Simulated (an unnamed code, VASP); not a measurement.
**MgCd2S3: VASP beside the unnamed code**

```xyz
6
Lattice="3.6829 0.0000 0.0000 0.0000 3.6829 0.0000 0.0000 0.0000 11.2256" Properties=species:S:1:pos:R:3 pbc="T T T"
Mg    1.8415    1.8415    0.0000
Cd    1.8415    0.0000    6.7996
Cd    0.0000    1.8415    4.4260
S     1.8415    0.0000    4.0579
S     0.0000    1.8415    7.1678
S     0.0000    0.0000    0.0000
```

Change from the starting cell: species swapped into the Hf2GaSb3 type (P-4m2, No. 115).

Alike in both runs: functional PBE; k mesh 8 × 8 × 4; occupations gaussian, width 0.02 eV; no spin polarisation.

The unnamed code relaxed the structure, and its values are those at the end. VASP's run is a single point on that final structure, the one shown.

|  | VASP | unnamed code |
| --- | --- | --- |
| version | VASP 6.6.1 | unnamed code |
| potentials or method | VASP PAW PBE potentials, release 64 (Mg, Cd, S) | scalar-relativistic, plane waves, PAW |
| plane-wave cutoff (eV) | 520 | 420 |
| valence electrons in the cell | 44 | 68 |

The unnamed code gave:

| Property | Result |
| --- | --- |
| gap on the k mesh at the Fermi level (eV) | 0.64 |
| least direct gap on the mesh (eV) | 0.79 |
| pressure (GPa) | 0.0 |
| rms of the force components (eV/Å) | 0.001 |

**Question.** What did VASP give for the same quantities?

**Answer.** gap on the k mesh at the Fermi level (eV): 0.63; least direct gap on the mesh (eV): 0.79; pressure (GPa): 0.2; rms of the force components (eV/Å): 0.014.

The functional is the same, so the differences come from potentials, cutoffs and numerics. VASP's potentials hold 44 valence electrons a cell and the unnamed code's 68, so a difference there can come from the potentials and not from the codes.

Cost of the runs:

|  | VASP | unnamed code |
| --- | --- | --- |
| wall time | not given | 5.9 min |
| run on | 1 core | 1 thread |
| processor | AMD EPYC 7R13 (Zen 3) | Intel Xeon at 2.5 GHz (Skylake/Cascade Lake) |
| launch command | `mpirun -np 1 vasp_std > vasp.out` | `dft run input.yaml --threads 1 --pin off --max-ram 2560MiB --backend cpu --events-out ev --progress --plain --runs-dir out` |

Each time is that of a single run on a host shared with other jobs, which can slow it. The unnamed code's time covers its whole relaxation, of 7 steps. The unnamed code was a development build. These times show the scale of the cost.
